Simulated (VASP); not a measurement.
# MoSe2 in VASP: notebook

The runs below take MoSe2 through single point, with PBE+D3(BJ).

Program: VASP 6.6.1. These are calculated values, not measurements. Logs are shortened: lines on timing, memory, paths and dates and some standing lists are left out, and cuts for length are marked.

## 1. The cell of the first run

The cell holds a slab with vacuum, 3 atoms: a = 3.396 Å, b = 3.396 Å, c = 32.000 Å, α = 90.00°, β = 90.00°, γ = 120.00°.

## 2. Single point, PBE+D3(BJ)

The input, INCAR:

```
  PREC = Accurate
  ENCUT = 400
  EDIFF = 1E-6
  ISMEAR = 0
  SIGMA = 0.1
  LREAL = False
  LASPH = True
  NELM = 120
  ALGO = Normal
  ISIF = 2
  LWAVE = False
  LCHARG = True
  LDIPOL = True
  IDIPOL = 3
  DIPOL = 0.5 0.5 0.500
  GGA = PE
  IVDW = 12
  LELF = True
  LVHAR = True
  LVACPOTAV = True
  NBANDS = 20
  GGA_COMPAT = False
  NELMDL = -8
```

The input, KPOINTS:

```
regular mesh
0
Gamma
  15 15 1
```

The input, POSCAR:

```
MoSe2
1.0
    3.3960000000      0.0000000000      0.0000000000
   -1.6980000000      2.9410222713      0.0000000000
    0.0000000000      0.0000000000     32.0000000000
Mo Se
1 2
Direct
    0.0000000000      0.0000000000      0.5000000000
    0.3333333333      0.6666666667      0.5554218750
    0.6666666667      0.3333333333      0.4445781250
```

Potentials or basis: VASP PAW PBE potentials, release 64 (Mo_sv, Se).

Started as:

```bash
$ cat potpaw_PBE.64/Mo_sv/POTCAR potpaw_PBE.64/Se/POTCAR > POTCAR
$ mpirun -np 1 vasp_std > vasp.out
```

OUTCAR:

```text
PREC = Accurate
   ENCUT = 400
   EDIFF = 1E-6
   ISMEAR = 0
   LREAL = False
   LASPH = True
   NELM = 120
   ISIF = 2
   GGA = PE
   IVDW = 12
   NELMDL = -8
 IVDW          = 12

 ion  position               nearest neighbor table
   1  0.000  0.000  0.500-   2 2.64   3 2.64   3 2.64   2 2.64   3 2.64   2 2.64
   2  0.333  0.667  0.555-   1 2.64   1 2.64   1 2.64
   3  0.667  0.333  0.445-   1 2.64   1 2.64   1 2.64

  LATTYP: Found a hexagonal cell.
 ALAT       =     3.3960000000
 C/A-ratio  =     9.4228504122

  Lattice vectors:

 A1 = (   3.3960000000,   0.0000000000,   0.0000000000)
 A2 = (  -1.6980000000,   2.9410222713,   0.0000000000)
 A3 = (   0.0000000000,   0.0000000000,  32.0000000000)

Analysis of symmetry for initial positions (statically):
=====================================================================
 Subroutine PRICEL returns:
 Original cell was already a primitive cell.

 Routine SETGRP: Setting up the symmetry group for a
 hexagonal supercell.

 Subroutine GETGRP returns: Found 12 space group operations
 (whereof 12 operations were pure point group operations)
 out of a pool of 24 trial point group operations.

The static configuration has the point symmetry D_3d.

Analysis of symmetry for dynamics (positions and initial velocities):
=====================================================================
 Subroutine PRICEL returns:
 Original cell was already a primitive cell.

 Routine SETGRP: Setting up the symmetry group for a
 hexagonal supercell.

 Subroutine GETGRP returns: Found 12 space group operations
 (whereof 12 operations were pure point group operations)
 out of a pool of 24 trial point group operations.

The dynamic configuration has the point symmetry D_3d.

 Subroutine INISYM returns: Found 12 space group operations
 (whereof 12 operations are pure point group operations),
 and found     1 'primitive' translations

----------------------------------------------------------------------------------------

                                     Primitive cell

  volume of cell :     319.6068

  direct lattice vectors                    reciprocal lattice vectors
     3.396000000  0.000000000  0.000000000     0.294464075  0.170008913  0.000000000
    -1.698000000  2.941022271  0.000000000     0.000000000  0.340017826  0.000000000
     0.000000000  0.000000000 32.000000000     0.000000000  0.000000000  0.031250000

  length of vectors
     3.396000000  3.396000000 32.000000000     0.340017826  0.340017826  0.031250000

  position of ions in fractional coordinates (direct lattice)
     0.000000000  0.000000000  0.500000000
     0.333333333  0.666666667  0.555421875
     0.666666667  0.333333333  0.444578125

  ion indices of the primitive-cell ions
   primitive index   ion index
                 1           1
                 2           2
                 3           3

----------------------------------------------------------------------------------------

 KPOINTS: regular mesh

Automatic generation of k-mesh.
 Grid dimensions read from file:
 generate k-points for:   15   15    1

 Generating k-lattice:

  Cartesian coordinates                     Fractional coordinates (reciprocal lattice)
     0.019630938  0.011333928  0.000000000     0.066666667  0.000000000  0.000000000
     0.000000000  0.022667855  0.000000000     0.000000000  0.066666667  0.000000000
     0.000000000  0.000000000  0.031250000     0.000000000  0.000000000  1.000000000

  Length of vectors
     0.022667855  0.022667855  0.031250000

  Shift w.r.t. Gamma in fractional coordinates (k-lattice)
     0.000000000  0.000000000  0.000000000

 Subroutine IBZKPT returns following result:
 ===========================================

 Found     27 irreducible k-points:

 Following reciprocal coordinates:
            Coordinates               Weight
  0.000000  0.000000  0.000000      1.000000
  0.066667 -0.000000  0.000000      6.000000
  0.133333  0.000000  0.000000      6.000000
  0.200000 -0.000000  0.000000      6.000000
  0.266667  0.000000  0.000000      6.000000
  0.333333 -0.000000  0.000000      6.000000
[... 16 lines left out ...]
  0.333333  0.200000  0.000000     12.000000
  0.400000  0.200000  0.000000      6.000000
 [... further k-points ...]
   k-points           NKPTS =     27   k-points in BZ     NKDIM =     27   number of bands    NBANDS=     20
   number of dos      NEDOS =    301   number of ions     NIONS =      3
   total plane-waves  NPLWV = 120960
   dimension x,y,z NGX =    24 NGY =   24 NGZ =  210
   dimension x,y,z NGXF=    48 NGYF=   48 NGZF=  420
   ions per type =               1   2
   NGX,Y,Z   is equivalent  to a cutoff of  11.75, 11.75, 10.91 a.u.
   NGXF,Y,Z  is equivalent  to a cutoff of  23.50, 23.50, 21.82 a.u.
 SYSTEM =  unknown system
   PREC   = accura    normal or accurate (medium, high low for compatibility)
   ISTART =      0    job   : 0-new  1-cont  2-samecut
   ICHARG =      2    charge: 1-file 2-atom 10-const
   ISPIN  =      1    spin polarized calculation?
   LNONCOLLINEAR =      F non collinear calculations
   LSORBIT =      F    spin-orbit coupling
   LASPH  =      T    aspherical Exc in radial PAW
   ENCUT  =  400.0 eV  29.40 Ry    5.42 a.u.   5.54  5.54 52.18*2*pi/ulx,y,z
   NELM   =    120;   NELMIN=  2; NELMDL= -8     # of ELM steps
   EDIFF  = 0.1E-05   stopping-criterion for ELM
   LREAL  =      F    real-space projection
[... 7 lines left out ...]
   TEBEG  =    0.0;   TEEND  =   0.0 temperature during run
   PSTRESS=    0.0 pullay stress
   NELECT =      26.0000    total number of electrons
   NUPDOWN=      -1.0000    fix difference up-down
   EMIN   =  10.00;   EMAX   =-10.00  energy-range for DOS
   EFERMI =   0.00;   METHOD = LEGACY
   ISMEAR =     0;   SIGMA  =   0.10  broadening in eV -4-tet -1-fermi 0-gaus
   EFERMI_NEDOS =   21; number of points for ismear=-14 and -15
   IALGO  =     38    algorithm
   IMIX   =      4    mixing-type and parameters
     AMIX     =   0.40;   BMIX     =  1.00
     AMIX_MAG =   1.60;   BMIX_MAG =  1.00
  volume/ion in A,a.u.               =     106.54       718.94
  Fermi-wavevector in a.u.,A,eV,Ry     =   0.709350  1.340477  6.846146  0.503178
  Thomas-Fermi vector in A             =   1.795909
   LORBIT       =      0    0 simple, 1 ext, 2 COOP (PROOUT), +10 PAW based schemes
   GGA     = PE    functional components
   LHFCALC =     F    Hartree Fock is set to
   AEXX    =    0.0000 exact exchange contribution
   IVDW    =    12    specifies the selected vdW correction
   LEPSILON=     F    determine dielectric tensor
   LRPA    =     F    only Hartree local field effects (RPA)
 non-spin polarized calculation
 Gauss-broadening in eV      SIGMA  =   0.10
  energy-cutoff  :      400.00
  volume of cell :      319.61
 maximum number of plane-waves:      5901
 NGX is ok and might be reduce to    24
   NGX = 11   NGY = 11   NGZ =105

 dipolmoment           0.000000      0.000000      0.000000 electrons x Angstroem

 number of electron      26.0000001 magnetization

 dipolmoment           0.000000      0.000000     -0.000000 electrons x Angstroem

 Free energy of the ion-electron system (eV)
  ---------------------------------------------------
  ext. energy  EPLUGINS =         0.00000000
  ---------------------------------------------------
  free energy    TOTEN  =       -19.09800187 eV

  energy without entropy =      -19.08840997  energy(sigma->0) =      -19.09320592

 E-fermi :  -2.4770     XC(G=0):  -2.4970

 val. band max:       -2.5034540772   @ k =   0.2000   0.2000   0.0000
 cond. band min:      -2.4677799475   @ k =   0.2667   0.2667   0.0000
 fundamental gap:      0.0356741296
 Fermi energy:        -2.4769903655

 k-point     1 :       0.0000    0.0000    0.0000
  band No.  band energies     occupation
      1     -64.1958      2.00000
      2     -38.2096      2.00000
      3     -38.2003      2.00000
      4     -38.2003      2.00000
      5     -16.8432      2.00000
      6     -16.1829      2.00000
[... 12 lines left out ...]
     19       1.7645      0.00000
     20       2.1866      0.00000

 k-point     2 :       0.0667   -0.0000    0.0000
  band No.  band energies     occupation
      1     -64.1951      2.00000
      2     -38.2081      2.00000
      3     -38.2078      2.00000
      4     -38.2021      2.00000
      5     -16.7892      2.00000
      6     -16.1533      2.00000
[... 12 lines left out ...]
     19       1.8547      0.00000
     20       2.2690      0.00000

 k-point     3 :       0.1333    0.0000    0.0000
  band No.  band energies     occupation
      1     -64.1933      2.00000
      2     -38.2292      2.00000
      3     -38.2071      2.00000
      4     -38.2040      2.00000
      5     -16.6318      2.00000
      6     -16.0672      2.00000
[... 12 lines left out ...]
     19       2.1033      0.00000
     20       2.5086      0.00000

 k-point     4 :       0.2000   -0.0000    0.0000
  band No.  band energies     occupation
      1     -64.1907      2.00000
      2     -38.2605      2.00000
      3     -38.2146      2.00000
      4     -38.1979      2.00000
      5     -16.3863      2.00000
      6     -15.9328      2.00000
[... 12 lines left out ...]
     19       2.4931      0.00000
     20       2.8966      0.00000

 k-point     5 :       0.2667    0.0000    0.0000
  band No.  band energies     occupation
      1     -64.1877      2.00000
      2     -38.2963      2.00000
      3     -38.2230      2.00000
      4     -38.1909      2.00000
      5     -16.0836      2.00000
      6     -15.7620      2.00000
[... 12 lines left out ...]
     19       2.9869      0.00000
     20       3.4197      0.00000
[... 353 lines left out ...]
      6     -15.5488      2.00000
[... 12 lines left out ...]
     19       3.6728      0.00000
     20       3.8396      0.00000

 k-point    22 :       0.2667    0.2000    0.0000
  band No.  band energies     occupation
      1     -64.1819      2.00000
      2     -38.3390      2.00000
      3     -38.2642      2.00000
      4     -38.1777      2.00000
      5     -15.4413      2.00000
      6     -15.3758      2.00000
[... 12 lines left out ...]
     19       3.7772      0.00000
     20       4.0988      0.00000

 k-point    23 :       0.3333    0.2000    0.0000
  band No.  band energies     occupation
      1     -64.1805      2.00000
      2     -38.3490      2.00000
      3     -38.2751      2.00000
      4     -38.1744      2.00000
      5     -15.3296      2.00000
      6     -15.1874      2.00000
[... 12 lines left out ...]
     19       3.5161      0.00000
     20       4.6277      0.00000

 k-point    24 :       0.4000    0.2000    0.0000
  band No.  band energies     occupation
      1     -64.1799      2.00000
      2     -38.3525      2.00000
      3     -38.2790      2.00000
      4     -38.1733      2.00000
      5     -15.2924      2.00000
      6     -15.1132      2.00000
[... 12 lines left out ...]
     19       3.3695      0.00000
     20       5.0892      0.00000

 [... further k-points ...]

------------------------ aborting loop because EDIFF is reached ----------------------------------------

 Edisp (eV)   -0.95313

 E8    (eV) :    -0.4387

  FORCE on cell =-STRESS in cart. coord.  units (eV):
  Direction    XX          YY          ZZ          XY          YZ          ZX
  --------------------------------------------------------------------------------------
  -------------------------------------------------------------------------------------
  Total      -4.57429    -4.57429    -4.67452     0.00000     0.00000     0.00000
  in kB     -22.93073   -22.93073   -23.43322     0.00000     0.00000     0.00000
  external pressure =      -23.10 kB  Pullay stress =        0.00 kB

 VOLUME and BASIS-vectors are now :
 -----------------------------------------------------------------------------
  energy-cutoff  :      400.00
  volume of cell :      319.61
      direct lattice vectors                 reciprocal lattice vectors
     3.396000000  0.000000000  0.000000000     0.294464075  0.170008913  0.000000000
    -1.698000000  2.941022271  0.000000000     0.000000000  0.340017826  0.000000000
     0.000000000  0.000000000 32.000000000     0.000000000  0.000000000  0.031250000

 POSITION                                       TOTAL-FORCE (eV/Angst)
 -----------------------------------------------------------------------------------
      0.00000      0.00000     16.00000         0.000000      0.000000      0.000000
     -0.00000      1.96068     17.77350         0.000000     -0.000000     -1.285334
      1.69800      0.98034     14.22650        -0.000000      0.000000      1.285334
 -----------------------------------------------------------------------------------
    total drift:                               -0.000000     -0.000000      0.000000

  FREE ENERGIE OF THE ION-ELECTRON SYSTEM (eV)
  ---------------------------------------------------
  free  energy   TOTEN  =       -20.0511334460 eV

  energy  without entropy=      -20.0415415424  energy(sigma->0) =      -20.04633749

 vacuum level on the upper side and lower side of the slab         2.174         2.174
```

It took 4.5 min on 1 thread of Intel Xeon (Emerald Rapids), shared host; peak memory 0.4 GiB.

What came out:

```yaml
Free_energy: -20.0511 eV
Largest_force: 1.285 eV/Å
Band_gap_on_the_k_mesh: zero (bands 13 and 14 overlap by 0.28 eV)
Dispersion_energy_per_atom: -0.318 eV
```

Forces on the atoms (eV/Å):
```
Mo   0.000  0.000  0.000
Se   0.000  0.000 -1.285
Se   0.000  0.000  1.285
```

## 3. Single point, PBE+D3(BJ)

The input, INCAR:

```
SYSTEM = MoSe2
PREC     = Accurate       ! precision mode
ENCUT    = 400            ! plane-wave cutoff, eV
EDIFF    = 1E-6           ! SCF threshold, eV
ISMEAR   = 0              ! smearing method
SIGMA    = 0.1            ! smearing width, eV
LREAL    = .FALSE.        ! projectors in reciprocal space
LASPH    = .TRUE.         ! aspherical terms in the spheres
NELM     = 120            ! most SCF steps
ALGO     = Normal         ! electronic algorithm
ISIF     = 2              ! what is computed and relaxed
LWAVE    = .FALSE.        ! write WAVECAR
LCHARG   = .FALSE.        ! write CHGCAR
LDIPOL   = .TRUE.       
IDIPOL   = 3            
DIPOL    = 0.5 0.5 0.500
GGA      = PE             ! functional
IVDW     = 12             ! dispersion correction
NBANDS   = 20             ! bands
GGA_COMPAT= .FALSE.      
NELMDL   = -8
```

The input, KPOINTS:

```
regular mesh
0
G
  15 15 1
  0 0 0
```

The input, POSCAR:

```
MoSe2
1.0
    3.3960000000      0.0000000000      0.0000000000
   -1.6980000000      2.9410222713      0.0000000000
    0.0000000000      0.0000000000     32.0000000000
Mo Se
1 2
Direct
    0.0000000000      0.0000000000      0.5000000000
    0.3333333333      0.6666666667      0.5507187500
    0.6666666667      0.3333333333      0.4492812500
```

Potentials or basis: VASP PAW PBE potentials, release 64 (Mo_sv, Se).

Started as:

```bash
$ cat potpaw_PBE.64/Mo_sv/POTCAR potpaw_PBE.64/Se/POTCAR > POTCAR
$ mpirun -np 1 vasp_std > vasp.out
```

Wall time 2.7 min (1 thread of Intel Xeon (Emerald Rapids), shared host); peak memory 0.41 GiB.

It converged, with:

| Property | Result |
| --- | --- |
| Free energy | -20.1863 eV |
| Largest force | 0.460 eV/Å |
| Band gap on the k mesh | zero (bands 13 and 14 overlap by 0.34 eV) |
| Dispersion energy per atom | -0.329 eV |

Forces in eV/Å, atoms in the order of the input:
```
Mo   0.000  0.000  0.000
Se   0.000  0.000  0.460
Se   0.000  0.000 -0.460
```

Levels at points of the mesh, in eV from the Fermi level:
| k point | band 11 | band 12 | band 13 | band 14 | band 15 | band 16 |
| --- | --- | --- | --- | --- | --- | --- |
| (0.00, 0.00, 0.00) | -1.04 | -1.04 | -0.81 | -0.05 | -0.05 | 3.17 |

(Part 1 of 2 ends here.)

The gap in the log of VASP goes by the Fermi energy; the results here count the filled bands.